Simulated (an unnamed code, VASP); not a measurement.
# Zr in VASP and in the unnamed code

INCAR

```
PREC = Accurate ; ENCUT = 520
EDIFF = 1E-6 ; ISMEAR = -1
SIGMA = 0.1 ; LREAL = F
LASPH = T ; NELM = 150
ALGO = Normal ; ISIF = 2
LWAVE = F ; LCHARG = F
LNONCOLLINEAR = T ; MAGMOM = 0 0 0 0 0 0
LORBIT = 11 ; LSORBIT = T
GGA_COMPAT = F ; LORBMOM = T
LMAXMIX = 4 ; GGA = CA
NBANDS = 36
```

The input KPOINTS:

```
regular mesh
0
Gamma
  9 9 9
```

File POSCAR:

```
Zr
1.0
    0.0000000000      3.0270582747      3.0270582747
    3.0270582747      0.0000000000      3.0270582747
    3.0270582747      3.0270582747      0.0000000000
Zr
2
Direct
    0.1250000000      0.1250000000      0.1250000000
    0.8750000000      0.8750000000      0.8750000000
```

Input for the unnamed code:

```yaml
crystal:
  lattice:
    - [0.0, 3.0270582747, 3.0270582747]
    - [3.0270582747, 0.0, 3.0270582747]
    - [3.0270582747, 3.0270582747, 0.0]
  atoms:
    - { symbol: Zr, position: [0.125, 0.125, 0.125] }
    - { symbol: Zr, position: [0.875, 0.875, 0.875] }
hamiltonian:
  xc: lda
  pseudopotentials:
    kind: paw_fr
    paw:
      Zr: "pseudopotentials/Zr.paw"
basis:
  ecutwfc: 420
  fft_grid_basis: typed
kpoints:
  mp_grid: { grid: [9, 9, 9], shift: [0, 0, 0] }
magnetization:
  noncollinear: true
  spin_orbit: true
scf:
  occupations: { method: fermi_dirac, width: 0.1 }
```

Alike in both runs: task single point; functional LDA; k mesh 9 × 9 × 9; occupations fermi-dirac, width 0.1 eV; non-collinear spin, spin-orbit coupling.

|  | VASP | unnamed code |
| --- | --- | --- |
| version | VASP 6.6.1 | unnamed code |
| potentials or method | VASP PAW LDA potentials, release 64 (Zr_sv), cutoff 520 eV | plane waves (420 eV) with PAW, fully relativistic with spin-orbit coupling |
| valence electrons in the cell | 24 | 24 |

```tsv
	VASP	unnamed code	unnamed code less VASP
net moment per atom (μB)	0.00	0.00	0.000
```

LDA's correlation is that of Perdew and Zunger in VASP and of Perdew and Wang (1992) in the unnamed code.
